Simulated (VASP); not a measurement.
# Sr (Pm-3n) in VASP: a series of runs

The runs below take Sr through single point, with r2SCAN.

All numbers are computed with VASP 6.6.1; they aren't measurements. Logs are shortened: lines on timing, memory, paths and dates and some standing lists are left out, and cuts for length are marked.

### Step 1. The cell of the first run

Symmetry: Pm-3n, No. 223, cubic system. The conventional cell has a = 7.694 Å, b = 7.694 Å, c = 7.694 Å, α = 90.00°, β = 90.00°, γ = 90.00°. Sr (site symmetry m-3) has 12 Sr at 4.30 Å within 5.6 Å. Within 5.1 Å of Sr (site symmetry -4m2) lie 14 Sr at 3.85 to 4.71 Å.

### Step 2. Single point, r2SCAN

The input, POSCAR:

```
Sr
1.0
    7.6936840406      0.0000000000      0.0000000000
    0.0000000000      7.6936840406      0.0000000000
    0.0000000000      0.0000000000      7.6936840406
Sr
8
Direct
    0.0000000000      0.0000000000      0.0000000000
    0.5000000000      0.5000000000      0.5000000000
    0.2500000000      1.0000000000      0.5000000000
    0.7500000000      1.0000000000      0.5000000000
    0.5000000000      0.2500000000      1.0000000000
    0.5000000000      0.7500000000      1.0000000000
    0.0000000000      0.5000000000      0.2500000000
    0.0000000000      0.5000000000      0.7500000000
```

The input, INCAR.step1:

```
PREC = Accurate ; ENCUT = 520
ISMEAR = -1 ; SIGMA = 0.1
LREAL = F ; LASPH = T
NELM = 100 ; NBANDS = 50
GGA = PE ; ALGO = Normal
EDIFF = 1E-4 ; LWAVE = T
LCHARG = F
```

The input, INCAR.step2:

```
PREC = Accurate ; ENCUT = 520
EDIFF = 1E-6 ; ISMEAR = -1
SIGMA = 0.1 ; LREAL = F
LASPH = T ; NELM = 100
ALGO = Normal ; ISIF = 2
LWAVE = F ; LCHARG = F
METAGGA = R2SCAN ; LMIXTAU = T
NBANDS = 50 ; ISTART = 1
```

The input, KPOINTS:

```
Automatic mesh
0
Gamma
  4 4 4
```

Potentials or basis: VASP PAW PBE potentials, release 64 (Sr_sv).

Launch:

```bash
> cat potpaw_PBE.64/Sr_sv/POTCAR > POTCAR
> cp INCAR.step1 INCAR
> mpirun -np 1 vasp_std > vasp.out
> cp INCAR.step2 INCAR
> mpirun -np 1 vasp_std > vasp.out
```

OUTCAR:

```text
PREC = Accurate
   ENCUT = 520
   EDIFF = 1E-6
   ISMEAR = -1
   LREAL = F
   LASPH = T
   NELM = 100
   ISIF = 2
   METAGGA = R2SCAN
   ISTART = 1

 ion  position               nearest neighbor table
   1  0.000  0.000  0.000-   3 4.30   4 4.30   5 4.30   6 4.30   7 4.30   8 4.30   3 4.30   4 4.30
                             7 4.30   8 4.30   5 4.30   6 4.30
   2  0.500  0.500  0.500-   3 4.30   4 4.30   5 4.30   6 4.30   7 4.30   8 4.30   5 4.30   6 4.30
                             3 4.30   4 4.30   7 4.30   8 4.30
   3  0.250  0.000  0.500-   4 3.85   4 3.85   1 4.30   1 4.30   2 4.30   2 4.30   8 4.71   5 4.71
                             5 4.71   6 4.71   6 4.71   7 4.71   8 4.71   7 4.71
   4  0.750  0.000  0.500-   3 3.85   3 3.85   1 4.30   1 4.30   2 4.30   2 4.30   8 4.71   5 4.71
                             5 4.71   6 4.71   6 4.71   7 4.71   8 4.71   7 4.71
   5  0.500  0.250  0.000-   6 3.85   6 3.85   1 4.30   2 4.30   2 4.30   1 4.30   8 4.71   4 4.71
                             3 4.71   4 4.71   3 4.71   7 4.71   7 4.71   8 4.71
   6  0.500  0.750  0.000-   5 3.85   5 3.85   1 4.30   2 4.30   2 4.30   1 4.30   8 4.71   4 4.71
                             3 4.71   4 4.71   3 4.71   7 4.71   7 4.71   8 4.71
   7  0.000  0.500  0.250-   8 3.85   8 3.85   1 4.30   2 4.30   1 4.30   2 4.30   3 4.71   4 4.71
                             5 4.71   3 4.71   4 4.71   6 4.71   5 4.71   6 4.71
   8  0.000  0.500  0.750-   7 3.85   7 3.85   1 4.30   2 4.30   1 4.30   2 4.30   3 4.71   4 4.71
                             5 4.71   3 4.71   4 4.71   6 4.71   5 4.71   6 4.71

  LATTYP: Found a simple cubic cell.
 ALAT       =     7.6936840406

  Lattice vectors:

 A1 = (   7.6936840406,   0.0000000000,   0.0000000000)
 A2 = (   0.0000000000,   7.6936840406,   0.0000000000)
 A3 = (   0.0000000000,   0.0000000000,   7.6936840406)

Analysis of symmetry for initial positions (statically):
=====================================================================
 Subroutine PRICEL returns:
 Original cell was already a primitive cell.

 Routine SETGRP: Setting up the symmetry group for a
 simple cubic supercell.

 Subroutine GETGRP returns: Found 48 space group operations
 (whereof 24 operations were pure point group operations)
 out of a pool of 48 trial point group operations.

The static configuration has the point symmetry T_h .
 The point group associated with its full space group is O_h .

Analysis of symmetry for dynamics (positions and initial velocities):
=====================================================================
 Subroutine PRICEL returns:
 Original cell was already a primitive cell.

 Routine SETGRP: Setting up the symmetry group for a
 simple cubic supercell.

 Subroutine GETGRP returns: Found 48 space group operations
 (whereof 24 operations were pure point group operations)
 out of a pool of 48 trial point group operations.

The dynamic configuration has the point symmetry T_h .
 The point group associated with its full space group is O_h .

 Subroutine INISYM returns: Found 48 space group operations
 (whereof 24 operations are pure point group operations),
 and found     1 'primitive' translations

----------------------------------------------------------------------------------------

                                     Primitive cell

  volume of cell :     455.4105

  direct lattice vectors                    reciprocal lattice vectors
     7.693684041  0.000000000  0.000000000     0.129976744  0.000000000  0.000000000
     0.000000000  7.693684041  0.000000000     0.000000000  0.129976744  0.000000000
     0.000000000  0.000000000  7.693684041     0.000000000  0.000000000  0.129976744

  length of vectors
     7.693684041  7.693684041  7.693684041     0.129976744  0.129976744  0.129976744

  position of ions in fractional coordinates (direct lattice)
     0.000000000  0.000000000  0.000000000
     0.500000000  0.500000000  0.500000000
     0.250000000  0.000000000  0.500000000
     0.750000000  0.000000000  0.500000000
     0.500000000  0.250000000  0.000000000
     0.500000000  0.750000000  0.000000000
     0.000000000  0.500000000  0.250000000
     0.000000000  0.500000000  0.750000000

  ion indices of the primitive-cell ions
   primitive index   ion index
                 1           1
                 2           2
                 3           3
                 4           4
                 5           5
                 6           6
                 7           7
                 8           8

----------------------------------------------------------------------------------------

 KPOINTS: Automatic mesh

Automatic generation of k-mesh.
 Grid dimensions read from file:
 generate k-points for:    4    4    4

 Generating k-lattice:

  Cartesian coordinates                     Fractional coordinates (reciprocal lattice)
     0.032494186  0.000000000  0.000000000     0.250000000  0.000000000  0.000000000
     0.000000000  0.032494186  0.000000000     0.000000000  0.250000000  0.000000000
     0.000000000  0.000000000  0.032494186     0.000000000  0.000000000  0.250000000

  Length of vectors
     0.032494186  0.032494186  0.032494186

  Shift w.r.t. Gamma in fractional coordinates (k-lattice)
     0.000000000  0.000000000  0.000000000

 Subroutine IBZKPT returns following result:
 ===========================================

 Found     10 irreducible k-points:

 Following reciprocal coordinates:
            Coordinates               Weight
  0.000000  0.000000  0.000000      1.000000
  0.250000  0.000000  0.000000      6.000000
  0.500000  0.000000  0.000000      3.000000
  0.250000  0.250000  0.000000     12.000000
  0.500000  0.250000  0.000000     12.000000
  0.500000  0.500000  0.000000      3.000000
  0.250000  0.250000  0.250000      8.000000
  0.500000  0.250000  0.250000     12.000000
  0.500000  0.500000  0.250000      6.000000
  0.500000  0.500000  0.500000      1.000000
   k-points           NKPTS =     10   k-points in BZ     NKDIM =     10   number of bands    NBANDS=     50
   number of dos      NEDOS =    301   number of ions     NIONS =      8
   total plane-waves  NPLWV = 216000
   dimension x,y,z NGX =    60 NGY =   60 NGZ =   60
   dimension x,y,z NGXF=   120 NGYF=  120 NGZF=  120
   ions per type =               8
   NGX,Y,Z   is equivalent  to a cutoff of  12.96, 12.96, 12.96 a.u.
   NGXF,Y,Z  is equivalent  to a cutoff of  25.93, 25.93, 25.93 a.u.
 SYSTEM =  unknown system
   PREC   = accura    normal or accurate (medium, high low for compatibility)
   ISTART =      1    job   : 0-new  1-cont  2-samecut
   ICHARG =      0    charge: 1-file 2-atom 10-const
   ISPIN  =      1    spin polarized calculation?
   LNONCOLLINEAR =      F non collinear calculations
   LSORBIT =      F    spin-orbit coupling
   LASPH  =      T    aspherical Exc in radial PAW
   ENCUT  =  520.0 eV  38.22 Ry    6.18 a.u.  14.31 14.31 14.31*2*pi/ulx,y,z
   NELM   =    100;   NELMIN=  2; NELMDL=  0     # of ELM steps
   EDIFF  = 0.1E-05   stopping-criterion for ELM
   LREAL  =      F    real-space projection
   EDIFFG = 0.1E-04   stopping-criterion for IOM
   NSW    =      0    number of steps for IOM
   IBRION =     -1    ionic relax: 0-MD 1-quasi-New 2-CG
   NFREE  =      0    steps in history (QN), initial steepest desc. (CG)
   ISIF   =      2    stress and relaxation
   ISYM   =      2    0-nonsym 1-usesym 2-fastsym
   POTIM  = 0.5000    time-step for ionic-motion
   TEBEG  =    0.0;   TEEND  =   0.0 temperature during run
   PSTRESS=    0.0 pullay stress
   NELECT =      80.0000    total number of electrons
   NUPDOWN=      -1.0000    fix difference up-down
   EMIN   =  10.00;   EMAX   =-10.00  energy-range for DOS
   EFERMI =   0.00;   METHOD = LEGACY
   ISMEAR =    -1;   SIGMA  =   0.10  broadening in eV -4-tet -1-fermi 0-gaus
   EFERMI_NEDOS =   21; number of points for ismear=-14 and -15
   IALGO  =     38    algorithm
   IMIX   =      4    mixing-type and parameters
     AMIX     =   0.40;   BMIX     =  1.00
     AMIX_MAG =   1.60;   BMIX_MAG =  1.00
  volume/ion in A,a.u.               =      56.93       384.16
  Fermi-wavevector in a.u.,A,eV,Ry     =   0.916862  1.732617 11.437538  0.840635
  Thomas-Fermi vector in A             =   2.041765
   LORBIT       =      0    0 simple, 1 ext, 2 COOP (PROOUT), +10 PAW based schemes
   METAGGA = R2SCAN    functional components
   LHFCALC =     F    Hartree Fock is set to
   AEXX    =    0.0000 exact exchange contribution
   IVDW    =     0    specifies the selected vdW correction
   LEPSILON=     F    determine dielectric tensor
   LRPA    =     F    only Hartree local field effects (RPA)
 non-spin polarized calculation
  energy-cutoff  :      520.00
  volume of cell :      455.41
 maximum number of plane-waves:     12328
 NGX is ok and might be reduce to    60

 number of electron      79.9999999 magnetization

 Free energy of the ion-electron system (eV)
  ---------------------------------------------------
  ext. energy  EPLUGINS =         0.00000000
  ---------------------------------------------------
  free energy    TOTEN  =      -120.66902686 eV

  energy without entropy =     -120.40535457  energy(sigma->0) =     -120.53719071

 E-fermi :   1.4922     XC(G=0):  -7.6789

 val. band max:        1.4517539571   @ k =   0.2500   0.0000   0.0000
 cond. band min:       1.5644365951   @ k =   0.2500   0.0000   0.0000
 fundamental gap:      0.1126826380
 Fermi energy:         1.4921537871

 k-point     1 :       0.0000    0.0000    0.0000
  band No.  band energies     occupation
      1     -36.6263      2.00000
      2     -36.6198      2.00000
      3     -36.6131      2.00000
      4     -36.6131      2.00000
      5     -36.6103      2.00000
      6     -36.5955      2.00000
[... 42 lines left out ...]
     49       2.3080      0.00057
     50       2.3080      0.00057
[... 475 lines left out ...]
     49       2.7042      0.00001
     50       2.7044      0.00001

------------------------ aborting loop because EDIFF is reached ----------------------------------------

  FORCE on cell =-STRESS in cart. coord.  units (eV):
  Direction    XX          YY          ZZ          XY          YZ          ZX
  --------------------------------------------------------------------------------------
  -------------------------------------------------------------------------------------
  Total        0.0848697      0.0848697      0.0848697      0.0000000      0.0000000      0.0000000
  in kB        0.2985796      0.2985796      0.2985796      0.0000000      0.0000000      0.0000000
  external PRESSURE =       0.2985796 kB  Pullay stress =       0.0000000 kB

 VOLUME and BASIS-vectors are now :
 -----------------------------------------------------------------------------
  energy-cutoff  :      520.00
  volume of cell :      455.41
      direct lattice vectors                 reciprocal lattice vectors
     7.693684041  0.000000000  0.000000000     0.129976744  0.000000000  0.000000000
     0.000000000  7.693684041  0.000000000     0.000000000  0.129976744  0.000000000
     0.000000000  0.000000000  7.693684041     0.000000000  0.000000000  0.129976744

 POSITION                                       TOTAL-FORCE (eV/Angst)
 -----------------------------------------------------------------------------------
      0.00000      0.00000      0.00000         0.000000      0.000000      0.000000
      3.84684      3.84684      3.84684         0.000000      0.000000      0.000000
      1.92342      0.00000      3.84684        -0.000000     -0.000000     -0.000000
      5.77026      0.00000      3.84684         0.000000      0.000000      0.000000
      3.84684      1.92342      0.00000         0.000000      0.000000      0.000000
      3.84684      5.77026      0.00000        -0.000000      0.000000     -0.000000
      0.00000      3.84684      1.92342         0.000000     -0.000000      0.000000
      0.00000      3.84684      5.77026        -0.000000      0.000000      0.000000
 -----------------------------------------------------------------------------------
    total drift:                                0.000000      0.000000     -0.000000

  FREE ENERGIE OF THE ION-ELECTRON SYSTEM (eV)
  ---------------------------------------------------
  free  energy   TOTEN  =      -120.6690268592 eV

  energy  without entropy=     -120.4053545679  energy(sigma->0) =     -120.53719071
```

Wall time 8 min (1 thread of AMD EPYC 9R45 (Zen 5), shared host); peak memory 0.56 GiB.

Results:

```
Free energy            : -120.6690 eV
Pressure               : 0.0 GPa
Band gap on the k mesh : zero (bands 40 and 41 overlap by 0.54 eV)
```

Levels at points of the mesh, in eV from the Fermi level:
```tsv
k point	band 37	band 38	band 39	band 40	band 41	band 42	band 43	band 44
(0.00, 0.00, 0.00)	-0.70	-0.70	-0.70	0.34	0.34	0.34	0.39	0.39
(0.50, 0.00, 0.00)	-0.60	-0.60	-0.23	-0.23	-0.20	-0.20	0.57	0.57
(0.50, 0.50, 0.00)	-0.45	-0.38	-0.38	-0.27	0.20	0.20	0.33	0.47
(0.50, 0.50, 0.50)	-1.54	-1.54	-1.54	-1.54	0.94	0.94	0.94	0.94
```

Caveat: the PAW data sets were made with another functional, which shifts forces and pressure a little.

### Step 3. Single point, r2SCAN

POSCAR is that of step 2.

The input, INCAR.step1:

```
SYSTEM = Sr
ALGO = Normal ; EDIFF = 1E-4
ENCUT = 520 ; GGA = PE
ISMEAR = -1 ; LASPH = .True.
LCHARG = .False. ; LREAL = .False.
LWAVE = .True. ; NBANDS = 50
NELM = 100 ; PREC = Accurate
SIGMA = 0.1
```

The input, INCAR.step2:

```
SYSTEM = Sr
ALGO = Normal ; EDIFF = 1E-7
ENCUT = 520 ; ISIF = 2
ISMEAR = -1 ; ISTART = 1
LASPH = .True. ; LCHARG = .False.
LMIXTAU = .True. ; LREAL = .False.
LWAVE = .False. ; METAGGA = R2SCAN
NBANDS = 50 ; NELM = 100
PREC = Accurate ; SIGMA = 0.1
```

The input, KPOINTS:

```
k-points
0
Gamma
  5 5 5
  0 0 0
```

Potentials or basis: VASP PAW PBE potentials, release 64 (Sr_sv).

Launch:

```bash
> cat potpaw_PBE.64/Sr_sv/POTCAR > POTCAR
> cp INCAR.step1 INCAR
> mpirun -np 1 vasp_std > vasp.out
> cp INCAR.step2 INCAR
> mpirun -np 1 vasp_std > vasp.out
```

Wall time 13 min (1 thread of AMD EPYC 9R45 (Zen 5), shared host); peak memory 0.57 GiB.

Results (log left out):

| Item | Value |
| --- | --- |
| Free energy | -120.6565 eV |
| Pressure | 0.0 GPa |
| Band gap on the k mesh | zero (bands 40 and 41 overlap by 0.51 eV) |

Levels at points of the mesh, in eV from the Fermi level:
| k point | band 38 | band 39 | band 40 | band 41 | band 42 | band 43 |
| --- | --- | --- | --- | --- | --- | --- |
| (0.00, 0.00, 0.00) | -0.69 | -0.69 | 0.35 | 0.35 | 0.35 | 0.40 |

Caveat: the PAW data sets were made with another functional, which shifts forces and pressure a little.

The gap in the log of VASP goes by the Fermi energy; the results here count the filled bands.